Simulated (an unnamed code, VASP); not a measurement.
**Sc in VASP and in the unnamed code**

```
Sc
1.0
    -1.91721    1.91721    1.71760
     1.91721   -1.91721    1.71760
     1.91721    1.91721   -1.71760
Sc
1
Direct
  0.00000 0.00000 0.00000
```

Alike in both runs: task single point; functional PBEsol; k mesh 16 × 16 × 16; occupations gaussian, width 0.1 eV; no spin polarisation.

|  | VASP | unnamed code |
| --- | --- | --- |
| version | VASP 6.6.1 | unnamed code |
| potentials or method | VASP PAW PBE potentials, release 64 (Sc_sv) | scalar-relativistic, plane waves, PAW |
| plane-wave cutoff (eV) | 520 | 420 |
| valence electrons in the cell | 11 | 11 |

```tsv
	VASP	unnamed code	unnamed code less VASP
gap on the k mesh at the Fermi level (eV)	none	none	-
pressure (GPa)	-2.9	-2.9	+0.01
traceless stress, the component that is largest in VASP (GPa)	0.53	0.54	+0.011
```

VASP's potentials were made for PBE, not for PBEsol. A gap of «none» marks a metal or a gap that the smearing closes. With one functional, cell and mesh, what is left measures potentials, basis and numerics.
